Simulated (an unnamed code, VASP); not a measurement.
## One calculation of MgO, two programs

The input INCAR:

```
SYSTEM = MgO
ALGO = Normal ; EDIFF = 1E-7
ENCUT = 520 ; GGA = PE
ISIF = 2 ; ISMEAR = 0
LASPH = .TRUE. ; LCHARG = .FALSE.
LREAL = .FALSE. ; LWAVE = .FALSE.
NBANDS = 26 ; NELM = 60
PREC = Accurate ; SIGMA = 0.05
```

File KPOINTS:

```
k-points
0
G
  8 8 8
  0 0 0
```

File POSCAR:

```
MgO
1.0
    3.5213164963      0.0000000000      0.0000000000
    1.7606582482     -3.0495495405     -4.2393824239
    1.7606582481      3.0495495406     -4.2393824239
Mg O
4 4
Direct
    0.8791923582      0.4541409751      0.7874743085
    0.3791923582      0.9541409751      0.2874743085
    0.1291923582      0.5374743085      0.2041409751
    0.6291923582      0.0374743085      0.7041409751
    0.6186311478      0.7147021855      0.0480355189
    0.1186311478      0.2147021855      0.5480355189
    0.3686311478      0.2980355189      0.9647021855
    0.8686311478      0.7980355189      0.4647021855
```

Input for the unnamed code:

```yaml
crystal:
  lattice:
    - [3.5213164963, 0.0, 0.0]
    - [1.7606582482, -3.0495495405, -4.2393824239]
    - [1.7606582481, 3.0495495406, -4.2393824239]
  atoms:
    - { symbol: Mg, position: [0.8791923582, 0.4541409751, 0.7874743085] }
    - { symbol: Mg, position: [0.3791923582, 0.9541409751, 0.2874743085] }
    - { symbol: Mg, position: [0.1291923582, 0.5374743085, 0.2041409751] }
    - { symbol: Mg, position: [0.6291923582, 0.0374743085, 0.7041409751] }
    - { symbol: O, position: [0.6186311478, 0.7147021855, 0.0480355189] }
    - { symbol: O, position: [0.1186311478, 0.2147021855, 0.5480355189] }
    - { symbol: O, position: [0.3686311478, 0.2980355189, 0.9647021855] }
    - { symbol: O, position: [0.8686311478, 0.7980355189, 0.4647021855] }
basis:
  ecutwfc: 520.0
kpoints:
  mp_grid: { grid: [8, 8, 8] }
hamiltonian:
  xc: pbe
  pseudopotentials: { kind: paw, paw: { folder: soft_1 } }
scf:
  occupations: { method: gaussian, width: 0.05 }
output:
  forces: true
  stress: true
  eigenvalues: true
  write_density: true
  write_potential: true
  elf: true
  volumetric_format: npy
```

Change from the starting cell: mode 12 frozen in at -0.054 Å and mode 21 at +0.000 Å (largest displacements).

Alike in both runs: task single point; functional PBE; k mesh 8 × 8 × 8; occupations gaussian, width 0.05 eV; no spin polarisation.

|  | VASP | unnamed code |
| --- | --- | --- |
| version | VASP 6.6.1 | unnamed code |
| potentials or method | VASP PAW PBE potentials, release 64 (Mg, O) | scalar-relativistic, plane waves, PAW |
| plane-wave cutoff (eV) | 520 | 520 |
| valence electrons in the cell | 32 | 64 |

```csv
,VASP,unnamed code,unnamed code less VASP
gap on the k mesh at the Fermi level (eV),3.27,3.29,+0.021
least direct gap on the mesh (eV),3.27,3.29,+0.021
pressure (GPa),0.0,0.6,+0.56
"traceless stress, the component that is largest in VASP (GPa)",1.52,1.61,+0.086
rms of the force components (eV/Å),0.237,0.234,-0.0030
```

Atom by atom the forces differ by 0.003 eV/Å (rms over components). VASP's potentials hold 32 valence electrons a cell and the unnamed code's 64, so a difference there can come from the potentials and not from the codes.

How long it took:

|  | unnamed code | VASP |
| --- | --- | --- |
| wall time | 52 s | not given |
| run on | 2 threads | 1 core |
| processor | Arm Neoverse N1 | AMD EPYC 7R43 (Zen 3) |
| launch command | `dft run input.yaml --threads 2 --pin off --max-ram 4096MiB --backend cpu --events-out ev --progress --plain --runs-dir out` | `mpirun -np 1 vasp_std > vasp.out` |

Each run was timed once on a shared host, so it is rough. A run may also have computed things that aren't shown. The unnamed code was a development build.
